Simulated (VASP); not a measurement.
Set up this calculation in VASP 6.6.1, as the native input.

```yaml
Task: single point
Functional: PBE
Potentials_or_basis: VASP PAW PBE potentials, release 64 (Ta_pv, Li_sv)
Cutoff: 520 eV
k_mesh: 12 × 12 × 12
Occupations: fermi-dirac, width 0.1 eV
Spin: no spin polarisation
Dipole_correction: no
Further_INCAR_settings: ALGO = Normal; EDIFF = 1e-06; NBANDS = 14
```

The structure of LiTa lies in POSCAR:

```
LiTa
1.0
    3.1118217840      0.0000000000      0.0000000000
    0.0000000000      3.1118217840      0.0000000000
    0.0000000000      0.0000000000      3.1118217840
Ta Li
1 1
Direct
    0.0000000000      0.0000000000      0.0000000000
    0.5000000000      0.5000000000      0.5000000000
```

One way to write it, as run:

INCAR

```
ALGO = Normal
EDIFF = 1E-6
ENCUT = 520
GGA = PE
ISIF = 2
ISMEAR = -1
LASPH = True
LCHARG = True
LELF = True
LREAL = False
LVHAR = True
LWAVE = False
NBANDS = 14
NELM = 100
PREC = Accurate
SIGMA = 0.1
```

KPOINTS

```
k-points
0
Gamma
  12 12 12
```

Potentials or basis: VASP PAW PBE potentials, release 64 (Ta_pv, Li_sv).

The run is started by

```bash
$ cat potpaw_PBE.64/Ta_pv/POTCAR potpaw_PBE.64/Li_sv/POTCAR > POTCAR
$ mpirun -np 1 vasp_std > vasp.out
```

It gave:

```
Band gap on the k mesh : zero (bands 7 and 8 overlap by 1.49 eV)
```

Caveat: spin-orbit coupling is left out, which moves the levels of the heavy elements.

Wall time 24 s on 1 thread of Oxide Virtual Turin-like Processor (shared host), peak memory 0.13 GiB.
